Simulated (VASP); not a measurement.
# Cr (Cmcm) in VASP: single point with PBE

Aim: the single point of Cr with PBE.

All numbers are computed with VASP 6.6.1; they aren't measurements. Logs are shortened: lines on timing, memory, paths and dates and some standing lists are left out, and cuts for length are marked.

### Step 1. The cell of the first run

It takes space group Cmcm (No. 63, orthorhombic). The conventional cell has a = 2.301 Å, b = 4.867 Å, c = 4.227 Å, α = 90.00°, β = 90.00°, γ = 90.00°. Cr (site symmetry m2m) has 12 Cr at 2.30 to 2.69 Å within 3.0 Å.

### Step 2. Single point, PBE

Input file INCAR:

```
ALGO = Fast
EDIFF = 1E-6
ENCUT = 520
GGA = PE
ISIF = 2
ISMEAR = 0
LASPH = True
LCHARG = False
LREAL = False
LWAVE = False
NBANDS = 19
NELM = 100
PREC = Accurate
SIGMA = 0.1
```

Input file KPOINTS:

```
k-points
0
Gamma
  20 20 10
```

Input file POSCAR:

```
Cr
1.0
    1.1504977264     -2.4333494663      0.0000000000
    1.1504977264      2.4333494663      0.0000000000
    0.0000000000      0.0000000000      4.2271049940
Cr
2
Direct
    0.1396647754      0.8603352246      0.7500000000
    0.8603352246      0.1396647754      0.2500000000
```

Potentials or basis: VASP PAW PBE potentials, release 64 (Cr_pv).

Started as:

```sh
> cat potpaw_PBE.64/Cr_pv/POTCAR > POTCAR
> mpirun -np 1 vasp_std > vasp.out
```

OUTCAR:

```text
EDIFF = 1E-6
   ENCUT = 520
   GGA = PE
   ISIF = 2
   ISMEAR = 0
   LASPH = True
   LREAL = False
   NELM = 100
   PREC = Accurate

 ion  position               nearest neighbor table
   1  0.140  0.860  0.750-   2 2.51   2 2.51   2 2.64   2 2.64   2 2.64   2 2.64
   2  0.860  0.140  0.250-   1 2.51   1 2.51   1 2.64   1 2.64   1 2.64   1 2.64

  LATTYP: Found a base centered orthorhombic cell.
 ALAT       =     2.3009954528
 B/A-ratio  =     2.1150406563
 C/A-ratio  =     1.8370766395

  Lattice vectors:

 A1 = (   1.1504977264,  -2.4333494663,   0.0000000000)
 A2 = (   1.1504977264,   2.4333494663,   0.0000000000)
 A3 = (   0.0000000000,   0.0000000000,   4.2271049940)

Analysis of symmetry for initial positions (statically):
=====================================================================
 Subroutine PRICEL returns:
 Original cell was already a primitive cell.

 Routine SETGRP: Setting up the symmetry group for a
 base centered orthorhombic supercell.

 Subroutine GETGRP returns: Found  8 space group operations
 (whereof  4 operations were pure point group operations)
 out of a pool of  8 trial point group operations.

The static configuration has the point symmetry C_2h.
 The point group associated with its full space group is D_2h.

Analysis of symmetry for dynamics (positions and initial velocities):
=====================================================================
 Subroutine PRICEL returns:
 Original cell was already a primitive cell.

 Routine SETGRP: Setting up the symmetry group for a
 base centered orthorhombic supercell.

 Subroutine GETGRP returns: Found  8 space group operations
 (whereof  4 operations were pure point group operations)
 out of a pool of  8 trial point group operations.

The dynamic configuration has the point symmetry C_2h.
 The point group associated with its full space group is D_2h.

 Subroutine INISYM returns: Found  8 space group operations
 (whereof  4 operations are pure point group operations),
 and found     1 'primitive' translations

----------------------------------------------------------------------------------------

                                     Primitive cell

  volume of cell :      23.6681

  direct lattice vectors                    reciprocal lattice vectors
     1.150497726 -2.433349466  0.000000000     0.434594514 -0.205478090  0.000000000
     1.150497726  2.433349466  0.000000000     0.434594514  0.205478090  0.000000000
     0.000000000  0.000000000  4.227104994     0.000000000  0.000000000  0.236568527

  length of vectors
     2.691623050  2.691623050  4.227104994     0.480721995  0.480721995  0.236568527

  position of ions in fractional coordinates (direct lattice)
     0.139664775  0.860335225  0.750000000
     0.860335225  0.139664775  0.250000000

  ion indices of the primitive-cell ions
   primitive index   ion index
                 1           1
                 2           2

----------------------------------------------------------------------------------------

 KPOINTS: k-points

Automatic generation of k-mesh.
 Grid dimensions read from file:
 generate k-points for:   20   20   10

 Generating k-lattice:

  Cartesian coordinates                     Fractional coordinates (reciprocal lattice)
     0.021729726 -0.010273904  0.000000000     0.050000000  0.000000000  0.000000000
     0.021729726  0.010273904  0.000000000     0.000000000  0.050000000  0.000000000
     0.000000000  0.000000000  0.023656853     0.000000000  0.000000000  0.100000000

  Length of vectors
     0.024036100  0.024036100  0.023656853

  Shift w.r.t. Gamma in fractional coordinates (k-lattice)
     0.000000000  0.000000000  0.000000000

 Subroutine IBZKPT returns following result:
 ===========================================

 Found    666 irreducible k-points:

 Following reciprocal coordinates:
            Coordinates               Weight
  0.000000  0.000000  0.000000      1.000000
  0.050000  0.000000  0.000000      4.000000
  0.100000  0.000000  0.000000      4.000000
  0.150000  0.000000  0.000000      4.000000
  0.200000  0.000000  0.000000      4.000000
  0.250000  0.000000  0.000000      4.000000
[... 16 lines left out ...]
 -0.400000  0.050000  0.000000      4.000000
 -0.350000  0.050000  0.000000      4.000000
 [... further k-points ...]
   k-points           NKPTS =    666   k-points in BZ     NKDIM =    666   number of bands    NBANDS=     19
   number of dos      NEDOS =    301   number of ions     NIONS =      2
   total plane-waves  NPLWV =  12800
   dimension x,y,z NGX =    20 NGY =   20 NGZ =   32
   dimension x,y,z NGXF=    40 NGYF=   40 NGZF=   64
   ions per type =               2
   NGX,Y,Z   is equivalent  to a cutoff of  12.35, 12.35, 12.59 a.u.
   NGXF,Y,Z  is equivalent  to a cutoff of  24.71, 24.71, 25.17 a.u.
 SYSTEM =  unknown system
   PREC   = accura    normal or accurate (medium, high low for compatibility)
   ISTART =      0    job   : 0-new  1-cont  2-samecut
   ICHARG =      2    charge: 1-file 2-atom 10-const
   ISPIN  =      1    spin polarized calculation?
   LNONCOLLINEAR =      F non collinear calculations
   LSORBIT =      F    spin-orbit coupling
   LASPH  =      T    aspherical Exc in radial PAW
   ENCUT  =  520.0 eV  38.22 Ry    6.18 a.u.   5.00  5.00  7.86*2*pi/ulx,y,z
   NELM   =    100;   NELMIN=  2; NELMDL= -5     # of ELM steps
   EDIFF  = 0.1E-05   stopping-criterion for ELM
   LREAL  =      F    real-space projection
[... 7 lines left out ...]
   TEBEG  =    0.0;   TEEND  =   0.0 temperature during run
   PSTRESS=    0.0 pullay stress
   NELECT =      24.0000    total number of electrons
   NUPDOWN=      -1.0000    fix difference up-down
   EMIN   =  10.00;   EMAX   =-10.00  energy-range for DOS
   EFERMI =   0.00;   METHOD = LEGACY
   ISMEAR =     0;   SIGMA  =   0.10  broadening in eV -4-tet -1-fermi 0-gaus
   EFERMI_NEDOS =   21; number of points for ismear=-14 and -15
   IALGO  =     68    algorithm
   IMIX   =      4    mixing-type and parameters
     AMIX     =   0.40;   BMIX     =  1.00
     AMIX_MAG =   1.60;   BMIX_MAG =  1.00
  volume/ion in A,a.u.               =      11.83        79.86
  Fermi-wavevector in a.u.,A,eV,Ry     =   1.644716  3.108062 36.804977  2.705089
  Thomas-Fermi vector in A             =   2.734635
   LORBIT       =      0    0 simple, 1 ext, 2 COOP (PROOUT), +10 PAW based schemes
   GGA     = PE    functional components
   LHFCALC =     F    Hartree Fock is set to
   AEXX    =    0.0000 exact exchange contribution
   IVDW    =     0    specifies the selected vdW correction
   LEPSILON=     F    determine dielectric tensor
   LRPA    =     F    only Hartree local field effects (RPA)
 non-spin polarized calculation
 RMM-DIIS sequential band-by-band and
 Gauss-broadening in eV      SIGMA  =   0.10
  energy-cutoff  :      520.00
  volume of cell :       23.67
 maximum number of plane-waves:       656
   NGX =  9   NGY =  9   NGZ = 15

 number of electron      24.0000008 magnetization

 Free energy of the ion-electron system (eV)
  ---------------------------------------------------
  ext. energy  EPLUGINS =         0.00000000
  ---------------------------------------------------
  free energy    TOTEN  =       -18.40438972 eV

  energy without entropy =      -18.38838367  energy(sigma->0) =      -18.39638669

 E-fermi :  10.5831     XC(G=0): -13.5065

 val. band max:       10.5830308919   @ k =   0.2500   0.1500   0.4000
 cond. band min:      10.5834468456   @ k =   0.4500   0.3000   0.1000
 fundamental gap:      0.0004159538
 Fermi energy:        10.5831129182

 k-point     1 :       0.0000    0.0000    0.0000
  band No.  band energies     occupation
      1     -32.7986      2.00000
      2     -32.2664      2.00000
      3     -32.0979      2.00000
      4     -32.0213      2.00000
      5     -31.8633      2.00000
      6     -31.8315      2.00000
[... 11 lines left out ...]
     18      12.8780      0.00000
     19      19.5029      0.00000

 k-point     2 :       0.0500    0.0000    0.0000
  band No.  band energies     occupation
      1     -32.7907      2.00000
      2     -32.2681      2.00000
      3     -32.1012      2.00000
      4     -32.0213      2.00000
      5     -31.8916      2.00000
      6     -31.8609      2.00000
[... 11 lines left out ...]
     18      13.1452      0.00000
     19      19.5010      0.00000

 k-point     3 :       0.1000    0.0000    0.0000
  band No.  band energies     occupation
      1     -32.7674      2.00000
      2     -32.2734      2.00000
      3     -32.1130      2.00000
      4     -32.0217      2.00000
      5     -31.9718      2.00000
      6     -31.9447      2.00000
[... 11 lines left out ...]
     18      13.9755      0.00000
     19      19.5108      0.00000

 k-point     4 :       0.1500    0.0000    0.0000
  band No.  band energies     occupation
      1     -32.7304      2.00000
      2     -32.2836      2.00000
      3     -32.1547      2.00000
      4     -32.0837      2.00000
      5     -32.0604      2.00000
      6     -32.0229      2.00000
[... 11 lines left out ...]
     18      14.9561      0.00000
     19      19.5381      0.00000

 k-point     5 :       0.2000    0.0000    0.0000
  band No.  band energies     occupation
      1     -32.6824      2.00000
      2     -32.3285      2.00000
      3     -32.2574      2.00000
      4     -32.2369      2.00000
      5     -32.1076      2.00000
      6     -32.0257      2.00000
[... 11 lines left out ...]
     18      16.0051      0.00000
     19      19.5911      0.00000

 k-point     6 :       0.2500    0.0000    0.0000
  band No.  band energies     occupation
      1     -32.6267      2.00000
      2     -32.4880      2.00000
      3     -32.4103      2.00000
      4     -32.2852      2.00000
      5     -32.1275      2.00000
      6     -32.0310      2.00000
[... 11 lines left out ...]
     18      17.0954      0.00000
     19      19.6770      0.00000

 k-point     7 :       0.3000    0.0000    0.0000
  band No.  band energies     occupation
      1     -32.6661      2.00000
      2     -32.5802      2.00000
      3     -32.5679      2.00000
      4     -32.2967      2.00000
      5     -32.1433      2.00000
      6     -32.0394      2.00000
[... 11 lines left out ...]
     18      18.2074      0.00000
     19      19.7765      0.00000

 k-point     8 :       0.3500    0.0000    0.0000
  band No.  band energies     occupation
      1     -32.8271      2.00000
      2     -32.7314      2.00000
      3     -32.5109      2.00000
      4     -32.3052      2.00000
      5     -32.1566      2.00000
      6     -32.0507      2.00000
[... 256 lines left out ...]
 k-point    20 :       0.4500    0.0500    0.0000
  band No.  band energies     occupation
      1     -33.0603      2.00000
      2     -32.9514      2.00000
      3     -32.4150      2.00000
      4     -32.3171      2.00000
      5     -32.1787      2.00000
      6     -32.0787      2.00000
[... 11 lines left out ...]
     18      17.9522      0.00000
     19      21.1336      0.00000

 k-point    21 :       0.5000    0.0500    0.0000
  band No.  band energies     occupation
      1     -33.0380      2.00000
      2     -32.9259      2.00000
      3     -32.4161      2.00000
      4     -32.3255      2.00000
      5     -32.1849      2.00000
      6     -32.0830      2.00000
[... 11 lines left out ...]
     18      17.9169      0.00000
     19      18.1551      0.00000

 k-point    22 :      -0.4500    0.0500    0.0000
  band No.  band energies     occupation
      1     -32.9626      2.00000
      2     -32.8510      2.00000
      3     -32.4413      2.00000
      4     -32.3308      2.00000
      5     -32.1861      2.00000
      6     -32.0786      2.00000
[... 11 lines left out ...]
     18      19.0305      0.00000
     19      20.8219      0.00000

 k-point    23 :      -0.4000    0.0500    0.0000
  band No.  band energies     occupation
      1     -32.8411      2.00000
      2     -32.7330      2.00000
      3     -32.4852      2.00000
      4     -32.3321      2.00000
      5     -32.1817      2.00000
      6     -32.0690      2.00000
[... 11 lines left out ...]
     18      19.7086      0.00000
     19      19.8293      0.00000

 k-point    24 :      -0.3500    0.0500    0.0000
  band No.  band energies     occupation
      1     -32.6853      2.00000
      2     -32.5828      2.00000
      3     -32.5401      2.00000
      4     -32.3287      2.00000
      5     -32.1716      2.00000
      6     -32.0583      2.00000
[... 11 lines left out ...]
     18      18.7482      0.00000
     19      19.8179      0.00000

 [... further k-points ...]
[... 5 lines left out ...]
  --------------------------------------------------------------------------------------
  -------------------------------------------------------------------------------------
  Total       -0.0506620     -0.0334961     -0.0549558      0.0000000      0.0000000      0.0000000
  in kB       -3.4294915     -2.2674726     -3.7201524      0.0000000      0.0000000      0.0000000
  external PRESSURE =      -3.1390388 kB  Pullay stress =       0.0000000 kB

 VOLUME and BASIS-vectors are now :
 -----------------------------------------------------------------------------
  energy-cutoff  :      520.00
  volume of cell :       23.67
      direct lattice vectors                 reciprocal lattice vectors
     1.150497726 -2.433349466  0.000000000     0.434594514 -0.205478090  0.000000000
     1.150497726  2.433349466  0.000000000     0.434594514  0.205478090  0.000000000
     0.000000000  0.000000000  4.227104994     0.000000000  0.000000000  0.236568527

 POSITION                                       TOTAL-FORCE (eV/Angst)
 -----------------------------------------------------------------------------------
      1.15050      1.75364      3.17033         0.000000      0.004038      0.000000
      1.15050     -1.75364      1.05678         0.000000     -0.004038     -0.000000
 -----------------------------------------------------------------------------------
    total drift:                               -0.000000     -0.000000      0.000000

  FREE ENERGIE OF THE ION-ELECTRON SYSTEM (eV)
  ---------------------------------------------------
  free  energy   TOTEN  =       -18.4043897183 eV

  energy  without entropy=      -18.3883836665  energy(sigma->0) =      -18.39638669
```

Run time: 7.7 min. Hardware: 1 thread of Oxide Virtual Turin-like, shared host; peak memory 0.3 GiB.

What came out:

```
Free energy            : -18.4044 eV
Pressure               : -0.3 GPa
Largest force          : 0.004 eV/Å
Band gap on the k mesh : zero (bands 12 and 13 overlap by 0.88 eV)
```

Forces in eV/Å, atoms in the order of the input:
```
Cr   0.000  0.004  0.000
Cr   0.000 -0.004  0.000
```

Stress tensor (GPa, compression positive):
```
-0.34  0.00  0.00
 0.00 -0.23  0.00
 0.00  0.00 -0.37
```

Levels at points of the mesh, in eV from the Fermi level:
| k point | band 9 | band 10 | band 11 | band 12 | band 13 | band 14 | band 15 | band 16 |
| --- | --- | --- | --- | --- | --- | --- | --- | --- |
| (0.00, 0.00, 0.00) | -2.02 | -1.77 | -0.40 | -0.22 | 0.44 | 0.95 | 1.04 | 1.57 |
| (0.50, 0.00, 0.00) | -3.63 | -1.26 | -0.21 | -0.13 | 0.24 | 2.05 | 2.11 | 2.29 |
| (0.50, 0.50, 0.00) | -2.84 | -2.15 | -1.76 | -1.36 | 0.65 | 2.21 | 2.56 | 2.61 |
| (0.00, 0.00, 0.50) | -1.86 | -1.86 | -1.28 | -1.28 | 0.66 | 0.66 | 0.94 | 0.94 |
| (0.50, 0.00, 0.50) | -2.32 | -2.32 | 0.25 | 0.25 | 1.26 | 1.26 | 2.42 | 2.42 |
| (0.50, 0.50, 0.50) | -2.68 | -2.68 | 0.41 | 0.41 | 1.54 | 1.54 | 2.39 | 2.39 |

Caveat: the run has no spin polarisation.
